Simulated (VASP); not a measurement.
Wanted: the native input for a VASP 6.6.1 run.

```yaml
Task: single point
Functional: PBE
Potentials_or_basis: VASP PAW PBE potentials, release 64 (Ti_sv, S, Te)
Cutoff: 400 eV
k_mesh: 12 × 12 × 1
Occupations: fermi-dirac, width 0.02 eV
Spin: non-collinear spin, zero start, spin-orbit coupling
Starting_moments: "[[0.0, 0.0, 0.0], [0.0, 0.0, 0.0], [0.0, 0.0, 0.0]] μB"
Dipole_correction: yes
Further_INCAR_settings: ALGO = Normal; EDIFF = 1e-06; NBANDS = 37; NELMDL = -8
```

The structure of TiTeS lies in POSCAR:

```
TiTeS
1.0
    3.5560069766      0.0000000000      0.0000000000
   -1.7780034883      3.0795923778      0.0000000000
    0.0000000000      0.0000000000     31.0788248008
Ti S Te
1 1 1
Direct
    0.3333333333      0.6666666667      0.2965205611
    0.6666666667      0.3333333333      0.3378527626
    0.6666666667      0.3333333333      0.2343853945
```

The input as run:

INCAR

```
SYSTEM = TiTeS
PREC = Accurate ; ENCUT = 400
EDIFF = 1E-6 ; ISMEAR = -1
SIGMA = 0.02 ; LREAL = .FALSE.
LASPH = .TRUE. ; NELM = 200
ALGO = Normal ; ISIF = 2
LWAVE = .FALSE. ; LCHARG = .FALSE.
LNONCOLLINEAR = .TRUE. ; MAGMOM = 0 0 0 0 0 0 0 0 0
LORBIT = 11 ; LSORBIT = .TRUE.
GGA_COMPAT = .FALSE. ; LORBMOM = .TRUE.
LMAXMIX = 4 ; LDIPOL = .TRUE.
IDIPOL = 3 ; DIPOL = 0.5 0.5 0.290
GGA = PE ; NBANDS = 37
NELMDL = -8
```

KPOINTS

```
Automatic mesh
0
G
  12 12 1
  0 0 0
```

Potentials or basis: VASP PAW PBE potentials, release 64 (Ti_sv, S, Te).

The run is started by

```bash
$ cat potpaw_PBE.64/Ti_sv/POTCAR potpaw_PBE.64/S/POTCAR potpaw_PBE.64/Te/POTCAR > POTCAR
$ mpirun -np 1 vasp_ncl > vasp.out
```

Results of the run:

- Largest force: 0.260 eV/Å
- Net moment: 0.00 μB per cell
- Valence electrons inside the program's atomic spheres: Ti 10.20; S 3.74; Te 3.40

Wall time 36 min on 1 thread of Intel Xeon 8259CL, on a shared host, peak memory 1.1 GiB.
